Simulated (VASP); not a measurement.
A run of VASP 6.6.1 is set up as follows.

The input INCAR:

```
PREC = Accurate ; ENCUT = 1330
EDIFF = 1E-6 ; ISMEAR = 0
SIGMA = 0.01 ; LREAL = F
LASPH = T ; NELM = 120
ALGO = Normal ; ISIF = 2
LWAVE = F ; LCHARG = F
GGA = PS ; NBANDS = 18
GGA_COMPAT = F
```

KPOINTS

```
Automatic mesh
0
Gamma
  7 7 4
  0 0 0.5
```

POSCAR

```
N
1.0
    4.1672328100      0.0000000000      0.0000000000
   -2.0836164100      3.6089294800      0.0000000000
    0.0000000000      0.0000000000      7.0060035100
N
4
Direct
    0.3333333333      0.6666666667      0.3289300400
    0.3402605953      0.6805211906      0.1710699600
    0.6666666667      0.3333333333      0.8289300400
    0.6666666667      0.3333333333      0.6710699600
```

Potentials or basis: VASP PAW PBE potentials, release 64 (N_h).

The run is started by

```console
$ cat potpaw_PBE.64/N_h/POTCAR > POTCAR
$ mpirun -np 1 vasp_std > vasp.out
```

(1) Predict the pressure.

(2) Predict the largest force.

(3) Estimate the band gap on the k mesh.

Answers

(1) -0.7 GPa.

(2) 0.826 eV/Å.

(3) 7.12 eV (least direct gap 7.36 eV).

Caveat: this functional lacks dispersion, which holds the molecules together, so the pressure and a relaxed volume are unreliable; the PAW data sets were made with another functional, which shifts forces and pressure a little; a shifted mesh leaves out Γ, where band edges can lie.

Timing: the PBEsol single point behind this (4 atoms in its input) took 5.1 min of wall time on one MPI rank of Intel Xeon Platinum 8259CL (Skylake/Cascade Lake). The host was shared, so the time is rough.
